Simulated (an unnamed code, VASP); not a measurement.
# V: VASP beside the unnamed code

File INCAR:

```
SYSTEM = V
PREC     = Accurate       ! precision mode
ENCUT    = 520            ! plane-wave cutoff, eV
EDIFF    = 1E-6           ! SCF threshold, eV
ISMEAR   = -1             ! smearing method
SIGMA    = 0.05           ! smearing width, eV
LREAL    = .FALSE.        ! projectors in reciprocal space
LASPH    = .TRUE.         ! aspherical terms in the spheres
NELM     = 150            ! most SCF steps
ALGO     = Normal         ! electronic algorithm
ISIF     = 2              ! what is computed and relaxed
LWAVE    = .FALSE.        ! write WAVECAR
LCHARG   = .FALSE.        ! write CHGCAR
ISPIN    = 2              ! spin polarisation
MAGMOM   = 1 1            ! initial moments
LORBIT   = 11             ! projections on sites
LMAXMIX  = 4              ! l up to which the mixer works
GGA      = PE             ! functional
NBANDS   = 24             ! bands
```

KPOINTS

```
regular mesh
0
G
  23 23 11
  0 0 0
```

The input POSCAR:

```
V
1.0
    2.5401044605      0.0000000000      0.0000000000
   -1.2700522302      2.1997949910      0.0000000000
    0.0000000000      0.0000000000      4.5559575792
V
2
Direct
    0.3333333333      0.6666666667      0.2500000000
    0.6666666667      0.3333333333      0.7500000000
```

Input for the unnamed code:

```yaml
crystal:
  lattice:
    - [2.5401044605, 0.0, 0.0]
    - [-1.2700522302, 2.199794991, 0.0]
    - [0.0, 0.0, 4.5559575792]
  atoms:
    - { symbol: V, position: [0.3333333333, 0.6666666667, 0.25], spin: 1.0 }
    - { symbol: V, position: [0.6666666667, 0.3333333333, 0.75], spin: 1.0 }
hamiltonian:
  xc: pbe
  pseudopotentials:
    kind: paw
    paw:
      V: "pseudopotentials/V.paw"
basis:
  ecutwfc: 420
  fft_grid_basis: typed
kpoints:
  mp_grid: { grid: [23, 23, 11], shift: [0, 0, 0] }
magnetization:
  spin_polarized: true
scf:
  occupations: { method: fermi_dirac, width: 0.05 }
output:
  stress: true
```

Alike in both runs: task single point; functional PBE; k mesh 23 × 23 × 11; occupations fermi-dirac, width 0.05 eV; collinear spin.

|  | VASP | unnamed code |
| --- | --- | --- |
| version | VASP 6.6.1 | unnamed code |
| potentials or method | VASP PAW PBE potentials, release 64 (V_sv) | plane waves (420 eV) with PAW, scalar-relativistic |
| plane-wave cutoff (eV) | 520 | 420 |
| valence electrons in the cell | 26 | 26 |

|  | VASP | unnamed code | unnamed code less VASP |
| --- | --- | --- | --- |
| pressure (GPa) | 17.3 | 17.0 | -0.23 |
| traceless stress, the component that is largest in VASP (GPa) | 0.11 | 0.12 | +0.004 |
| net moment per atom (μB) | 0.00 | 0.00 | 0.000 |

The unnamed code's warnings: seeded moment not kept.
